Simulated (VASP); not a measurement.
Wanted: the native input for a VASP 6.6.1 run.

```yaml
Task: single point
Functional: PBE
Potentials_or_basis: VASP PAW PBE potentials, release 64 (Ta_pv, N)
Cutoff: 520 eV
k_mesh: 2 × 2 × 2
Occupations: gaussian, width 0.02 eV
Spin: collinear spin, zero start
Starting_moments: "[0.0, 0.0, 0.0, 0.0, 0.0, 0.0, 0.0, 0.0, 0.0, 0.0, 0.0, 0.0, 0.0, 0.0, 0.0] μB"
Dipole_correction: no
Further_INCAR_settings: ALGO = Normal; EDIFF = 1e-06; NBANDS = 76
```

The structure of Ta7N8 (a cell with a defect) lies in POSCAR:

```
Ta7N8
1.0
   -3.0480000000     -5.2792910000      0.0000000000
    4.5720000000     -2.6396450000      0.0000000000
    0.0000000000      0.0000000000      4.9180000000
Ta N
7 8
Direct
    0.7164961032      0.5000000268      0.0000000000
    0.7629515587      0.5000000768      0.5000000000
    0.5000000710      0.0000000474      0.0000000000
    0.2835038968      0.4999999732      0.0000000000
    0.2370483593      0.5000000873      0.5000000000
    0.0000000000      0.0000000000      0.0000000000
    0.0000000000      0.0000000000      0.5000000000
    0.5000001134      0.3137531377      0.2761931680
    0.5000000286      0.6862469570      0.7238068320
    0.2469179738      0.8310909851      0.2481390809
    0.2469179408      0.1689092046      0.7518609191
    0.0000000102      0.3386671109      0.2328788125
   -0.0000000102      0.6613328891      0.7671211875
    0.7530819772      0.8310909594      0.2481390809
    0.7530820262      0.1689090149      0.7518609191
```

One way to write it, as run:

INCAR

```
ALGO     = Normal         # electronic algorithm
EDIFF    = 1E-6           # SCF threshold, eV
ENCUT    = 520            # plane-wave cutoff, eV
GGA      = PE             # functional
GGA_COMPAT= F            
ISIF     = 2              # what is computed and relaxed
ISMEAR   = 0              # smearing method
ISPIN    = 2              # spin polarisation
LASPH    = T              # aspherical terms in the spheres
LCHARG   = F              # write CHGCAR
LMAXMIX  = 4              # l up to which the mixer works
LORBIT   = 11             # projections on sites
LREAL    = F              # projectors in reciprocal space
LWAVE    = F              # write WAVECAR
MAGMOM   = 0 0 0 0 0 0 0 0 0 0 0 0 0 0 0 # initial moments
NBANDS   = 76             # bands
NELM     = 200            # most SCF steps
PREC     = Accurate       # precision mode
SIGMA    = 0.02           # smearing width, eV
```

KPOINTS

```
k-points
0
Gamma
  2 2 2
```

Potentials or basis: VASP PAW PBE potentials, release 64 (Ta_pv, N).

Launch:

```console
$ cat potpaw_PBE.64/Ta_pv/POTCAR potpaw_PBE.64/N/POTCAR > POTCAR
$ mpirun -np 1 vasp_std > vasp.out
```

Results of the run:

```
Pressure                                              : 37.8 GPa
Largest force                                         : 0.068 eV/Å
Net moment                                            : 0.00 μB per cell
Valence electrons inside the program's atomic spheres : Ta 9.35, 9.23, 8.95, 9.26, 9.24 (each value once); N 3.76, 3.78, 3.80 (each value once)
```

Caveat: the k points lie up to 0.64 Å⁻¹ apart; no moment was typed at the start, so none could form.

Run time: 5.6 min on 1 thread of Intel Xeon 8481C, on a shared host, peak memory 0.39 GiB.
